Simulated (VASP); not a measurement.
Write the native input for VASP 6.6.1 that does the following.

```yaml
Task: single point
Functional: PBEsol
Dispersion: D4
Potentials_or_basis: VASP PAW PBE potentials, release 64 (Pd, S, Mo_sv)
Cutoff: 400 eV
k_mesh: 6 × 6 × 1
Occupations: methfessel-paxton, width 0.1 eV
Spin: no spin polarisation
Dipole_correction: yes
Further_INCAR_settings: ALGO = Normal; EDIFF = 1e-06; NBANDS = 115; NELMDL = -8
```

The structure of MoPd4S2 (an interface model) lies in POSCAR:

```
MoPd4S2
1.0
    5.4539117657      0.0000000000      0.0000000000
   -2.7269558829      4.7232261391      0.0000000000
    0.0000000000      0.0000000000     24.4730624606
Pd S Mo
12 6 3
Direct
    0.0000000000      0.0000000000      0.2860287719
    1.0000000000      0.5000000000      0.2860287719
    0.5000000000      0.0000000000      0.2860287719
    0.5000000000      0.5000000000      0.2860287719
    0.3339808741      0.1678784143      0.3772858216
    0.3338975402      0.6660191259      0.3772858216
    0.8333333333      0.1666666667      0.3790995565
    0.8321215857      0.6661024598      0.3772858216
    0.6681845794      0.3344014079      0.4707960578
    0.6655985921      0.8337831715      0.4707960578
    0.1662168285      0.3318154206      0.4707960578
    0.1666666667      0.8333333333      0.4673554713
    0.8333333333      0.1666666667      0.5534238054
    0.5000000000      0.5000000000      0.5528015396
    0.1666666667      0.8333333333      0.5578025097
    0.8333333333      0.1666666667      0.6827892206
    0.5000000000      0.5000000000      0.6825702573
    0.1666666667      0.8333333333      0.6824211031
    0.1662493521      0.4977780533      0.6194216044
    0.8315287012      0.8337506479      0.6194216044
    0.5022219467      0.1684712988      0.6194216044
```

One way to write it, as run:

INCAR

```
  ALGO = Normal
  DIPOL = 0.5 0.5 0.481
  EDIFF = 1E-6
  ENCUT = 400
  GGA = PS
  GGA_COMPAT = F
  IDIPOL = 3
  ISIF = 2
  ISMEAR = 1
  IVDW = 13
  LASPH = T
  LCHARG = F
  LDIPOL = T
  LREAL = F
  LWAVE = F
  NBANDS = 115
  NELM = 120
  NELMDL = -8
  PREC = Accurate
  SIGMA = 0.1
```

KPOINTS

```
k-points
0
Gamma
  6 6 1
```

Potentials or basis: VASP PAW PBE potentials, release 64 (Pd, S, Mo_sv).

Launch:

```console
$ cat potpaw_PBE.64/Pd/POTCAR potpaw_PBE.64/S/POTCAR potpaw_PBE.64/Mo_sv/POTCAR > POTCAR
$ mpirun -np 1 vasp_std > vasp.out
```

Results of the run:

| Property | Result |
| --- | --- |
| Largest force | 0.091 eV/Å |
| Band gap on the k mesh | zero (bands 99 and 100 overlap by 0.61 eV) |
| Dispersion energy per atom | -0.237 eV |

Caveat: the PAW data sets were made with another functional, which shifts forces and pressure a little.

Run time: 43 min on 1 thread of Oxide Virtual Turin-like Processor, with other jobs on the host, peak memory 0.65 GiB.
